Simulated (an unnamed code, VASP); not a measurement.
# YbSe2: VASP beside the unnamed code

```xyz
3
Lattice="0.0000 3.3625 3.3625 3.3625 0.0000 3.3625 3.3625 3.3625 0.0000" Properties=species:S:1:pos:R:3 pbc="T T T"
Yb    0.0000    0.0000    0.0000
Se    1.6813    1.6813    1.6813
Se    5.0438    5.0438    5.0438
```

Alike in both runs: task single point; functional PBE; k mesh 10 × 10 × 10; occupations gaussian, width 0.05 eV; collinear spin.

|  | VASP | unnamed code |
| --- | --- | --- |
| version | VASP 6.6.1 | unnamed code |
| potentials or method | VASP PAW PBE potentials, release 64 (Yb, Se) | scalar-relativistic, plane waves, PAW |
| plane-wave cutoff (eV) | 520 | 420 |
| valence electrons in the cell | 36 | 56 |

```csv
,VASP,unnamed code,unnamed code less VASP
gap on the k mesh at the Fermi level (eV),none,none,-
pressure (GPa),3.9,2.3,-1.63
net moment per atom (μB),0.02,0.00,-0.019
size of the moment on the site where the two differ most (μB),0.04,0.00,-0.035
```

Site moments also hang on the region over which each program counts them. A gap of «none» marks a metal or a gap that the smearing closes. VASP's potentials hold 36 valence electrons a cell and the unnamed code's 56, so a difference there can come from the potentials and not from the codes. The unnamed code's warnings: given moment on shells, seeded moment not kept.

Neither program's run includes spin-orbit coupling.

Run times:

- unnamed code: 16 s of wall time on 2 threads of an Arm Neoverse V1, started by `dft run input.yaml --threads 2 --pin off --max-ram 2662MiB --backend cpu --events-out ev --progress --plain --runs-dir out`.

Each time is that of a single run on a host shared with other jobs, which can slow it. A run may also have computed things that aren't shown. The unnamed code was a development build. These times show the scale of the cost.
